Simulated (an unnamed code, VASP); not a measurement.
**One calculation of ZrO2, two programs**

```xyz
12
Lattice="5.1276 0.0000 -0.0257 0.0000 5.2115 0.0000 -0.8575 0.0000 5.2256" Properties=species:S:1:pos:R:3 pbc="T T T"
Zr    1.2415    0.2255    1.0875
Zr    3.4573    2.8313    1.4996
Zr    3.0286    4.9860    4.1124
Zr    0.8128    2.3803    3.7004
O     0.0666    1.7542    1.7813
O     4.6322    4.3600    0.8058
O     4.2035    3.4573    3.4186
O    -0.3621    0.8515    4.3941
O     1.8892    3.9490    2.4944
O     2.8096    1.3432    0.0928
O     2.3809    1.2626    2.7056
O     1.4605    3.8683    5.1072
```

Alike in both runs: task single point; functional PBEsol; k mesh 6 × 6 × 6; occupations gaussian, width 0.02 eV; no spin polarisation.

```csv
,VASP,unnamed code
version,VASP 6.6.1,unnamed code
potentials or method,"VASP PAW PBE potentials, release 64 (Zr_sv, O), cutoff 600 eV","scalar-relativistic, all-electron LAPW"
```

|  | VASP | unnamed code | unnamed code less VASP |
| --- | --- | --- | --- |
| gap on the k mesh at the Fermi level (eV) | 3.59 | 3.59 | +0.004 |
| least direct gap on the mesh (eV) | 3.66 | 3.66 | +0.004 |
| pressure (GPa) | 0.3 | 0.0 | -0.32 |
| traceless stress, the component that is largest in VASP (GPa) | 0.05 | 0.00 | -0.045 |
| rms of the force components (eV/Å) | 0.011 | 0.001 | -0.0102 |

VASP's potentials were made for PBE, not for PBEsol. Atom by atom the forces differ by 0.011 eV/Å (rms over components). The unnamed code ran all-electron here, and VASP with PAW potentials.

Run times:

|  | VASP | unnamed code |
| --- | --- | --- |
| wall time | not given | 173 s |
| run on | 1 core | 4 threads |
| processor | Intel Xeon 8259CL | Intel Xeon at 2.3 GHz |
| launch command | `mpirun -np 1 vasp_std > vasp.out` | `dft run input.yaml --threads 4 --pin off --max-ram 6144MiB --backend cpu --events-out ev --progress --plain --runs-dir out` |

Each time is that of a single run on a host shared with other jobs, which can slow it. A time includes anything else that the run computed. The unnamed code was a development build.
